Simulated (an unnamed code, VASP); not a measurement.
Two plane-wave programs on CoSn

```
CELL_PARAMETERS angstrom
5.24604 0.00000 0.00000
-2.62302 4.54320 0.00000
0.00000 0.00000 4.18759
ATOMIC_POSITIONS crystal
Co 0.00000 0.50000 0.00000
Co 0.51396 0.53264 0.00452
Co 0.50000 0.00000 0.00000
Sn 0.66667 0.33333 0.50000
Sn 0.33333 0.66667 0.50000
Sn 0.00000 0.00000 0.00000
```

Alike in both runs: task single point; functional PBEsol; k mesh 9 × 9 × 8; occupations gaussian, width 0.05 eV; no spin polarisation.

```csv
,VASP,unnamed code
version,VASP 6.6.1,unnamed code
potentials or method,"VASP PAW PBE potentials, release 64 (Co, Sn_d)","scalar-relativistic, plane waves, PAW"
plane-wave cutoff (eV),520,420
valence electrons in the cell,69,93
```

The unnamed code gave:

```
gap on the k mesh at the Fermi level (eV)                     : none
pressure (GPa)                                                : -1.5
traceless stress, the component that is largest in VASP (GPa) : -0.32
rms of the force components (eV/Å)                            : 0.351
```

Which values does VASP return?

gap on the k mesh at the Fermi level (eV): none; pressure (GPa): -1.6; traceless stress, the component that is largest in VASP (GPa): -0.37; rms of the force components (eV/Å): 0.349.

VASP's potentials were made for PBE, not for PBEsol. Atom by atom the forces differ by 0.003 eV/Å (rms over components). A gap of «none» marks a metal or a gap that the smearing closes. VASP's potentials hold 69 valence electrons a cell and the unnamed code's 93, so a difference there can come from the potentials and not from the codes.

Run times:

- unnamed code: 233 s of wall time on 2 threads of an Intel Xeon at 2.5 GHz (Skylake/Cascade Lake), started by `dft run input.yaml --threads 2 --pin off --max-ram 4096MiB --backend cpu --events-out ev --progress --plain --runs-dir out`.

Each run was timed once on a host shared with other jobs, which can slow it. A time includes anything else that the run computed. The unnamed code was a development build.
